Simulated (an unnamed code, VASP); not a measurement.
Zr5TiC6: VASP beside the unnamed code

```
CELL_PARAMETERS angstrom
3.29785 0.00000 0.00000
0.00000 3.29785 0.00000
0.00000 0.00000 13.93637
ATOMIC_POSITIONS crystal
Zr 0.00000 0.00000 0.16970
Zr 0.50000 0.50000 0.33940
Zr 0.50000 0.50000 0.66060
Zr 0.00000 0.00000 0.83030
Zr 0.50000 0.50000 0.00000
Ti 0.00000 0.00000 0.50000
C 0.00000 0.00000 0.00000
C 0.50000 0.50000 0.16918
C 0.00000 0.00000 0.34130
C 0.50000 0.50000 0.50000
C 0.00000 0.00000 0.65870
C 0.50000 0.50000 0.83082
```

Alike in both runs: task single point; functional PBE; k mesh 6 × 6 × 2; occupations gaussian, width 0.2 eV; no spin polarisation.

|  | VASP | unnamed code |
| --- | --- | --- |
| version | VASP 6.6.1 | unnamed code |
| potentials or method | VASP PAW PBE potentials, release 64 (Zr_sv, Ti_sv, C) | scalar-relativistic, plane waves, PAW |
| plane-wave cutoff (eV) | 520 | 420 |
| valence electrons in the cell | 96 | 96 |

```tsv
	VASP	unnamed code	unnamed code less VASP
gap on the k mesh at the Fermi level (eV)	none	none	-
pressure (GPa)	0.3	0.0	-0.26
traceless stress, the component that is largest in VASP (GPa)	0.06	0.04	-0.014
rms of the force components (eV/Å)	0.005	0.006	+0.0006
```

Atom by atom the forces differ by 0.001 eV/Å (rms over components). A gap of «none» marks a metal or a gap that the smearing closes.

Cost of the runs:

- unnamed code: 0.87 s of wall time on 4 threads of an AMD EPYC 9R45 (Zen 5), started by `dft run input.yaml --threads 4 --pin off --max-ram 8192MiB --backend cpu --events-out ev --progress --plain --runs-dir out`.

Each time is that of a single run on a host shared with other jobs, which can slow it. A run may also have computed things that aren't shown. The unnamed code was a development build. These times show the scale of the cost.
